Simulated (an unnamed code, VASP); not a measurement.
ZnSe in VASP and in the unnamed code

Contents of INCAR:

```
PREC = Accurate ; ENCUT = 520
EDIFF = 1E-6 ; ISMEAR = 0
SIGMA = 0.02 ; LREAL = False
LASPH = True ; NELM = 80
ALGO = Normal ; ISIF = 2
LWAVE = False ; LCHARG = False
GGA = PE ; NBANDS = 16
```

KPOINTS

```
regular mesh
0
Gamma
  8 8 8
```

Contents of POSCAR:

```
ZnSe
1.0
    0.0000000000      2.9789982969      2.9789982969
    2.9789982969      0.0000000000      2.9789982969
    2.9789982969      2.9789982969      0.0000000000
Zn Se
1 1
Direct
    0.0000000000      0.0000000000      0.0000000000
    0.2500000000      0.2500000000      0.2500000000
```

Input for the unnamed code:

```yaml
crystal:
  lattice:
    - [0.0, 2.9789982969, 2.9789982969]
    - [2.9789982969, 0.0, 2.9789982969]
    - [2.9789982969, 2.9789982969, 0.0]
  atoms:
    - { symbol: Zn, position: [0.0, 0.0, 0.0] }
    - { symbol: Se, position: [0.25, 0.25, 0.25] }
basis:
  ecutwfc: 420
kpoints:
  mp_grid: { grid: [8, 8, 8] }
hamiltonian:
  xc: pbe
scf:
  occupations: { method: gaussian, width: 0.02 }
output:
  forces: true
  stress: true
  eigenvalues: true
```

Alike in both runs: task single point; functional PBE; k mesh 8 × 8 × 8; occupations gaussian, width 0.02 eV; no spin polarisation.

|  | VASP | unnamed code |
| --- | --- | --- |
| version | VASP 6.6.1 | unnamed code |
| potentials or method | VASP PAW PBE potentials, release 64 (Zn, Se), cutoff 520 eV | scalar-relativistic, plane waves, PAW |
| valence electrons in the cell | 18 | 28 |

```tsv
	VASP	unnamed code	unnamed code less VASP
gap on the k mesh at the Fermi level (eV)	0.72	0.72	+0.001
least direct gap on the mesh (eV)	0.72	0.72	+0.001
pressure (GPa)	-4.9	-5.0	-0.13
```

VASP's potentials hold 18 valence electrons a cell and the unnamed code's 28, so a difference there can come from the potentials and not from the codes.

Run times:

|  | VASP | unnamed code |
| --- | --- | --- |
| wall time | not given | 5 s |
| run on | 1 core | 1 thread |
| processor | Intel Xeon 8259CL | not recorded |
| launch command | `mpirun -np 1 vasp_std > vasp.out` | `dft run input.yaml --threads 1 --pin off --max-ram 1331MiB --backend cpu --events-out ev --progress --plain --runs-dir out` |

Each run was timed once on a shared host, so it is rough. A run may also have computed things that aren't shown. The unnamed code was a development build. These times show the scale of the cost.
